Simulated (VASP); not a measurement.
# C in VASP: further runs

C is run at these levels: r2SCANh, B3LYP; tasks: single point, relaxation of cell and atoms.

Program: VASP 6.6.1. These are calculated values, not measurements. Logs are shortened: lines on timing, memory, paths and dates and some standing lists are left out, and cuts for length are marked.

### Step 1. The cell of the first run

The cell holds a slab with vacuum, 2 atoms: a = 2.456 Å, b = 2.456 Å, c = 8.524 Å, α = 90.00°, β = 90.00°, γ = 120.00°.

### Step 2. Single point, r2SCANh

Contents of POSCAR:

```
C
1.0
    2.4561701622      0.0000000000      0.0000000000
   -1.2280850811      2.1271057565      0.0000000000
    0.0000000000      0.0000000000      8.5238033600
C
2
Direct
    0.6666666667      0.3333333333      0.0000000000
    0.3333333333      0.6666666667      0.0000000000
```

Contents of INCAR.step1:

```
PREC = Accurate
ENCUT = 710
EDIFF = 1E-5
ISMEAR = -1
SIGMA = 0.05
LREAL = False
LASPH = True
NELM = 300
ALGO = All
ISIF = 2
LWAVE = True
LCHARG = False
NBANDS = 11
GGA = PE
GGA_COMPAT = False
ISEARCH = 1
KPAR = 4
```

Contents of INCAR.step2:

```
PREC = Accurate
ENCUT = 710
EDIFF = 1E-6
ISMEAR = -1
SIGMA = 0.05
LREAL = False
LASPH = True
NELM = 300
ALGO = All
ISIF = 2
LWAVE = False
LCHARG = False
METAGGA = R2SCAN
LHFCALC = True
AEXX = 0.1
LMIXTAU = True
PRECFOCK = Normal
NBANDS = 11
ISTART = 1
GGA_COMPAT = False
ISEARCH = 1
KPAR = 4
```

Contents of KPOINTS:

```
Automatic mesh
0
Gamma
  6 6 2
```

Potentials or basis: VASP PAW PBE potentials, release 64 (C).

Run with:

```console
> cat potpaw_PBE.64/C/POTCAR > POTCAR
> cp INCAR.step1 INCAR
> mpirun -np 4 vasp_std > vasp.out
> cp INCAR.step2 INCAR
> mpirun -np 4 vasp_std > vasp.out
```

OUTCAR:

```text
PREC = Accurate
   ENCUT = 710
   EDIFF = 1E-6
   ISMEAR = -1
   LREAL = False
   LASPH = True
   NELM = 300
   ISIF = 2
   METAGGA = R2SCAN
   LHFCALC = True
   AEXX = 0.1
   PRECFOCK = Normal
   ISTART = 1

 ion  position               nearest neighbor table
   1  0.667  0.333  0.000-   2 1.42   2 1.42   2 1.42
   2  0.333  0.667  0.000-   1 1.42   1 1.42   1 1.42

  LATTYP: Found a hexagonal cell.
 ALAT       =     2.4561701622
 C/A-ratio  =     3.4703635323

  Lattice vectors:

 A1 = (   2.4561701622,   0.0000000000,   0.0000000000)
 A2 = (  -1.2280850811,   2.1271057565,   0.0000000000)
 A3 = (   0.0000000000,   0.0000000000,   8.5238033600)

Analysis of symmetry for initial positions (statically):
=====================================================================
 Subroutine PRICEL returns:
 Original cell was already a primitive cell.

 Routine SETGRP: Setting up the symmetry group for a
 hexagonal supercell.

 Subroutine GETGRP returns: Found 24 space group operations
 (whereof 24 operations were pure point group operations)
 out of a pool of 24 trial point group operations.

The static configuration has the point symmetry D_6h.

Analysis of symmetry for dynamics (positions and initial velocities):
=====================================================================
 Subroutine PRICEL returns:
 Original cell was already a primitive cell.

 Routine SETGRP: Setting up the symmetry group for a
 hexagonal supercell.

 Subroutine GETGRP returns: Found 24 space group operations
 (whereof 24 operations were pure point group operations)
 out of a pool of 24 trial point group operations.

The dynamic configuration has the point symmetry D_6h.

 Subroutine INISYM returns: Found 24 space group operations
 (whereof 24 operations are pure point group operations),
 and found     1 'primitive' translations

----------------------------------------------------------------------------------------

                                     Primitive cell

  volume of cell :      44.5329

  direct lattice vectors                    reciprocal lattice vectors
     2.456170162  0.000000000  0.000000000     0.407137916  0.235061185  0.000000000
    -1.228085081  2.127105756  0.000000000     0.000000000  0.470122370  0.000000000
     0.000000000  0.000000000  8.523803360     0.000000000  0.000000000  0.117318521

  length of vectors
     2.456170162  2.456170162  8.523803360     0.470122370  0.470122370  0.117318521

  position of ions in fractional coordinates (direct lattice)
     0.666666667  0.333333333  0.000000000
     0.333333333  0.666666667  0.000000000

  ion indices of the primitive-cell ions
   primitive index   ion index
                 1           1
                 2           2

----------------------------------------------------------------------------------------

 KPOINTS: Automatic mesh

Automatic generation of k-mesh.
 Grid dimensions read from file:
 generate k-points for:    6    6    2

 Generating k-lattice:

  Cartesian coordinates                     Fractional coordinates (reciprocal lattice)
     0.067856319  0.039176864  0.000000000     0.166666667 -0.000000000  0.000000000
     0.000000000  0.078353728  0.000000000     0.000000000  0.166666667  0.000000000
     0.000000000  0.000000000  0.058659260     0.000000000  0.000000000  0.500000000

  Length of vectors
     0.078353728  0.078353728  0.058659260

  Shift w.r.t. Gamma in fractional coordinates (k-lattice)
     0.000000000  0.000000000  0.000000000

 Subroutine IBZKPT returns following result:
 ===========================================

 Found     14 irreducible k-points:

 Following reciprocal coordinates:
            Coordinates               Weight
  0.000000  0.000000  0.000000      1.000000
  0.166667 -0.000000  0.000000      6.000000
  0.333333 -0.000000  0.000000      6.000000
  0.500000 -0.000000  0.000000      3.000000
  0.166667  0.166667  0.000000      6.000000
  0.333333  0.166667  0.000000     12.000000
  0.333333  0.333333  0.000000      2.000000
  0.000000  0.000000  0.500000      1.000000
  0.166667 -0.000000  0.500000      6.000000
  0.333333 -0.000000  0.500000      6.000000
  0.500000 -0.000000  0.500000      3.000000
  0.166667  0.166667  0.500000      6.000000
  0.333333  0.166667  0.500000     12.000000
  0.333333  0.333333  0.500000      2.000000
   k-points           NKPTS =     14   k-points in BZ     NKDIM =     72   number of bands    NBANDS=     11
   number of dos      NEDOS =    301   number of ions     NIONS =      2
   total plane-waves  NPLWV =  46080
   dimension x,y,z NGX =    24 NGY =   24 NGZ =   80
   dimension x,y,z NGXF=    48 NGYF=   48 NGZF=  160
   ions per type =               2
   NGX,Y,Z   is equivalent  to a cutoff of  16.24, 16.24, 15.60 a.u.
   NGXF,Y,Z  is equivalent  to a cutoff of  32.49, 32.49, 31.21 a.u.
 SYSTEM =  unknown system
   PREC   = accura    normal or accurate (medium, high low for compatibility)
   ISTART =      1    job   : 0-new  1-cont  2-samecut
   ICHARG =      0    charge: 1-file 2-atom 10-const
   ISPIN  =      1    spin polarized calculation?
   LNONCOLLINEAR =      F non collinear calculations
   LSORBIT =      F    spin-orbit coupling
   LASPH  =      T    aspherical Exc in radial PAW
   ENCUT  =  710.0 eV  52.18 Ry    7.22 a.u.   5.34  5.34 18.52*2*pi/ulx,y,z
   NELM   =    300;   NELMIN=  2; NELMDL=  0     # of ELM steps
   EDIFF  = 0.1E-05   stopping-criterion for ELM
   LREAL  =      F    real-space projection
   EDIFFG = 0.1E-04   stopping-criterion for IOM
   NSW    =      0    number of steps for IOM
   IBRION =     -1    ionic relax: 0-MD 1-quasi-New 2-CG
   NFREE  =      0    steps in history (QN), initial steepest desc. (CG)
   ISIF   =      2    stress and relaxation
   ISYM   =      3    0-nonsym 1-usesym 2-fastsym
   POTIM  = 0.5000    time-step for ionic-motion
   TEBEG  =    0.0;   TEEND  =   0.0 temperature during run
   PSTRESS=    0.0 pullay stress
   NELECT =       8.0000    total number of electrons
   NUPDOWN=      -1.0000    fix difference up-down
   EMIN   =  10.00;   EMAX   =-10.00  energy-range for DOS
   EFERMI =   0.00;   METHOD = LEGACY
   ISMEAR =    -1;   SIGMA  =   0.05  broadening in eV -4-tet -1-fermi 0-gaus
   EFERMI_NEDOS =   21; number of points for ismear=-14 and -15
   IALGO  =     58    algorithm
   IMIX   =      4    mixing-type and parameters
     AMIX     =   0.40;   BMIX     =  1.00
     AMIX_MAG =   1.60;   BMIX_MAG =  1.00
  volume/ion in A,a.u.               =      22.27       150.26
  Fermi-wavevector in a.u.,A,eV,Ry     =   0.923729  1.745594 11.609511  0.853275
  Thomas-Fermi vector in A             =   2.049397
   LORBIT       =      0    0 simple, 1 ext, 2 COOP (PROOUT), +10 PAW based schemes
   METAGGA = R2SCAN    functional components
   LHFCALC =     T    Hartree Fock is set to
   PRECFOCK=normal    Normal, Fast or Accurate (Low or Medium for compatibility)
   ENCUT4O =  -1.0   cutoff for four orbital integrals eV
   NKREDX  =     1    reduce k-point grid by
   NKREDY  =     1    reduce k-point grid by
   NKREDZ  =     1    reduce k-point grid by
   AEXX    =    0.1000 exact exchange contribution
   HFSCREEN=    0.0000 screening length (either q_TF or 0.3 A-1)
   HFSCREENC=   0.0000 screening length for correlation (either q_TF or 0.3 A-1)
   ENCUTFOCK=  -1.0 apply spherical cutoff to Coloumb kernel
   IVDW    =     0    specifies the selected vdW correction
   LEPSILON=     F    determine dielectric tensor
   LRPA    =     F    only Hartree local field effects (RPA)
 non-spin polarized calculation
  energy-cutoff  :      710.00
  volume of cell :       44.53
 maximum number of plane-waves:      1969
 NGX is ok and might be reduce to    24
   NGX = 11   NGY = 11   NGZ = 37

 number of electron       8.0000000 magnetization

 Free energy of the ion-electron system (eV)
  ---------------------------------------------------
  ext. energy  EPLUGINS =         0.00000000
  ---------------------------------------------------
  free energy    TOTEN  =       -21.16100321 eV

  energy without entropy =      -21.15330162  energy(sigma->0) =      -21.15715242

 E-fermi :  -0.7464     XC(G=0):  -4.6226

 val. band max:       -0.7462140975   @ k =   0.3333   0.3333   0.5000
 cond. band min:      -0.7456457659   @ k =   0.3333   0.3333   0.0000
 fundamental gap:      0.0005683316
 Fermi energy:        -0.7463609098

 k-point     1 :       0.0000    0.0000    0.0000
  band No.  band energies     occupation
      1     -22.6086      2.00000
      2      -9.4958      2.00000
      3      -4.4920      2.00000
      4      -4.4920      2.00000
      5       2.7783      0.00000
      6       5.2545      0.00000
      7       6.7172      0.00000
      8       8.4295      0.00000
      9       8.4295      0.00000
     10      12.4376      0.00000
     11      13.0840      0.00000

 k-point     2 :       0.1667   -0.0000    0.0000
  band No.  band energies     occupation
      1     -21.8944      2.00000
      2      -8.6342      2.00000
      3      -7.0214      2.00000
      4      -5.7328      2.00000
      5       3.6910      0.00000
      6       6.1425      0.00000
      7       7.5769      0.00000
      8       8.5020      0.00000
      9      10.0445      0.00000
     10      11.2033      0.00000
     11      14.4785      0.00000

 k-point     3 :       0.3333   -0.0000    0.0000
  band No.  band energies     occupation
      1     -19.7883      2.00000
      2     -11.7567      2.00000
      3      -7.5028      2.00000
      4      -6.1636      2.00000
      5       4.9847      0.00000
      6       6.4206      0.00000
      7       7.7949      0.00000
      8       8.8343      0.00000
      9      10.3139      0.00000
     10      16.2840      0.00000
     11      17.0920      0.00000
[... 127 lines left out ...]
 k-point    13 :       0.3333    0.1667    0.5000
  band No.  band energies     occupation
      1     -17.7767      2.00000
      2     -13.7082      2.00000
      3      -9.9720      2.00000
      4      -3.9377      2.00000
      5       2.2878      0.00000
      6       9.8013      0.00000
      7       9.8178      0.00000
      8      10.3503      0.00000
      9      12.9508      0.00000
     10      14.3128      0.00000
     11      15.5593      0.00000

 k-point    14 :       0.3333    0.3333    0.5000
  band No.  band energies     occupation
      1     -15.0723      2.00000
      2     -15.0723      2.00000
      3     -12.6424      2.00000
      4      -0.7463      1.00320
      5      -0.7462      1.00256
      6      10.6424      0.00000
      7      13.3342      0.00000
      8      13.3342      0.00000
      9      13.8455      0.00000
     10      14.5275      0.00000
     11      14.5295      0.00000

------------------------ aborting loop because EDIFF is reached ----------------------------------------

  FORCE on cell =-STRESS in cart. coord.  units (eV):
  Direction    XX          YY          ZZ          XY          YZ          ZX
  --------------------------------------------------------------------------------------
  -------------------------------------------------------------------------------------
  Total       -0.2099063     -0.2099063     -0.0545002      0.0000000     -0.0000000      0.0000000
  in kB       -7.5518806     -7.5518806     -1.9607762      0.0000000     -0.0000000      0.0000000
  external PRESSURE =      -5.6881791 kB  Pullay stress =       0.0000000 kB

 VOLUME and BASIS-vectors are now :
 -----------------------------------------------------------------------------
  energy-cutoff  :      710.00
  volume of cell :       44.53
      direct lattice vectors                 reciprocal lattice vectors
     2.456170162  0.000000000  0.000000000     0.407137916  0.235061185  0.000000000
    -1.228085081  2.127105756  0.000000000     0.000000000  0.470122370  0.000000000
     0.000000000  0.000000000  8.523803360     0.000000000  0.000000000  0.117318521

 POSITION                                       TOTAL-FORCE (eV/Angst)
 -----------------------------------------------------------------------------------
      1.22809      0.70904      0.00000        -0.000000     -0.000000      0.000000
     -0.00000      1.41807      0.00000         0.000000      0.000000      0.000000
 -----------------------------------------------------------------------------------
    total drift:                               -0.000000      0.000000     -0.000000

  FREE ENERGIE OF THE ION-ELECTRON SYSTEM (eV)
  ---------------------------------------------------
  free  energy   TOTEN  =       -21.1610032134 eV

  energy  without entropy=      -21.1533016245  energy(sigma->0) =      -21.15715242
```

Wall time 3.3 min (4 MPI ranks of Intel Xeon Platinum 8259CL at 2.50GHz (Skylake/Cascade Lake), shared host); peak memory 0.22 GiB.

Results:

```yaml
Free_energy: -21.1610 eV
Band_gap_on_the_k_mesh: zero (filled and empty bands touch)
```

Caveat: the k points lie up to 0.49 Å⁻¹ apart; there is no dipole correction, which matters where the two faces differ; the PAW data sets were made with another functional, which shifts forces and pressure a little.

### Step 3. Relaxation of cell and atoms, B3LYP

POSCAR is that of step 2.

Contents of INCAR.step1:

```
SYSTEM = C
  PREC = Accurate
  ENCUT = 800
  EDIFF = 1E-5
  ISMEAR = -1
  SIGMA = 0.05
  LREAL = .False.
  LASPH = .True.
  NELM = 120
  ALGO = Normal
  LWAVE = .True.
  LCHARG = .False.
  GGA = PE
  NBANDS = 11
  GGA_COMPAT = .False.
  IBRION = 2
  ISIF = 3
  EDIFFG = -0.005
  NELMIN = 4
  NSW = 100
  KPAR = 8
```

Contents of INCAR.step2:

```
SYSTEM = C
  PREC = Accurate
  ENCUT = 800
  EDIFF = 1E-7
  ISMEAR = -1
  SIGMA = 0.05
  LREAL = .False.
  LASPH = .True.
  NELM = 120
  ALGO = Normal
  ISIF = 3
  LWAVE = .False.
  LCHARG = .False.
  GGA = B3
  LHFCALC = .True.
  AEXX = 0.2
  AGGAX = 0.72
  AGGAC = 0.81
  ALDAC = 0.19
  PRECFOCK = Normal
  IBRION = 2
  NSW = 60
  EDIFFG = -0.01
  ISTART = 1
  GGA_COMPAT = .False.
  NELMIN = 4
  KPAR = 8
```

Contents of KPOINTS:

```
Automatic mesh
0
Gamma
  6 6 2
  0 0 0
```

Potentials or basis: VASP PAW PBE potentials, release 64 (C).

Run with:

```console
> cat potpaw_PBE.64/C/POTCAR > POTCAR
> cp INCAR.step1 INCAR
> mpirun -np 8 vasp_std > vasp.out
> cp INCAR.step2 INCAR
> mpirun -np 8 vasp_std > vasp.out
```

Wall time 43 min (8 MPI ranks of Intel Xeon Platinum 8375C at 2.90GHz (Ice Lake), shared host); peak memory 0.22 GiB.

Results (log left out):

| Item | Value |
| --- | --- |
| Free energy | -20.5763 eV |
| Relaxed volume | 11.35 Å³/atom |
| Relaxed cell | a = 2.457 Å, b = 2.457 Å, c = 4.341 Å, α = 90.00°, β = 90.00°, γ = 120.00° |
| Space group after relaxing (to 0.1 Å) | P6/mmm (No. 191) |
| Energy gained by relaxing | 7.6 meV/atom |
| Ionic steps | 33 |
| Band gap on the k mesh | zero (bands 4 and 5 overlap by 0.85 eV) |

The path:
```
step  energy change (eV)  largest force (eV/Å)  pressure (GPa)  volume (Å³)
   1              0.0000                0.0000            0.14        44.53
   2              0.0002                0.0000           -0.49        44.65
   3             -0.0001                0.0000           -0.07        44.57
   4             -0.0001                0.0000           -0.07        44.53
   5             -0.0002                0.0000           -0.06        44.40
   6             -0.0004                0.0000           -0.03        44.13
   7             -0.0009                0.0000            0.02        43.61
   8             -0.0017                0.0000            0.13        42.55
   9             -0.0031                0.0000            0.37        40.44
  10             -0.0051                0.0000            0.92        36.24
  11             -0.0078                0.0000            2.48        27.90
  12             -0.0078                0.0000            2.48        27.90
  13             -0.0079                0.0000            2.48        27.89
  14             -0.0079                0.0000            2.47        27.86
  15             -0.0080                0.0000            2.46        27.81
  16             -0.0081                0.0000            2.43        27.71
  17             -0.0085                0.0000            2.38        27.51
  18             -0.0091                0.0000            2.26        27.10
  19             -0.0104                0.0000            2.02        26.29
  20             -0.0128                0.0000            1.50        24.66
  21             -0.0136                0.0000            0.33        21.39
  22             -0.0146                0.0000            1.01        23.28
  23             -0.0149                0.0000            0.66        22.32
  24             -0.0150                0.0000            0.70        22.43
  25             -0.0149                0.0000            0.86        22.85
  26             -0.0150                0.0000            0.74        22.54
  27             -0.0150                0.0000            0.63        22.71
  28             -0.0150                0.0000            0.30        23.21
  29             -0.0150                0.0000            0.47        22.94
  30             -0.0150                0.0000            0.54        22.83
  31             -0.0150                0.0000            0.59        22.76
  32             -0.0151                0.0000            0.44        22.75
  33             -0.0151                0.0000            0.00        22.70
```

Final structure:
```
C
1.0
     2.45722    0.00000    0.00000
    -1.22861    2.12802    0.00000
     0.00000    0.00000    4.34126
C
2
Direct
  0.66667 0.33333 0.00000
  0.33333 0.66667 0.00000
```

Levels at points of the mesh, in eV from the Fermi level:
| k point | band 1 | band 2 | band 3 | band 4 | band 5 | band 6 | band 7 | band 8 |
| --- | --- | --- | --- | --- | --- | --- | --- | --- |
| (0.00, 0.00, 0.00) | -21.91 | -8.77 | -4.32 | -4.32 | 3.36 | 9.46 | 9.46 | 13.10 |
| (0.50, 0.00, 0.00) | -16.33 | -15.12 | -7.89 | -2.96 | 2.54 | 8.52 | 11.02 | 11.32 |
| (0.00, 0.00, 0.50) | -21.88 | -9.23 | -4.32 | -4.32 | 6.65 | 9.47 | 9.47 | 10.56 |
| (0.50, 0.00, 0.50) | -16.31 | -15.11 | -7.89 | -3.25 | 2.06 | 8.57 | 13.18 | 14.16 |

Caveat: the k points lie up to 0.72 Å⁻¹ apart in the final cell, too coarse for converged energies and pressures of a metal; the volume moved by over 15 % at a fixed basis, so the end points are rough; there is no dipole correction, which matters where the two faces differ; the relaxation moved the vacuum too, so the length across it says nothing of the material; the PAW data sets were made with another functional, which shifts forces and pressure a little.

The gap in the log of VASP goes by the Fermi energy; the results here count the filled bands.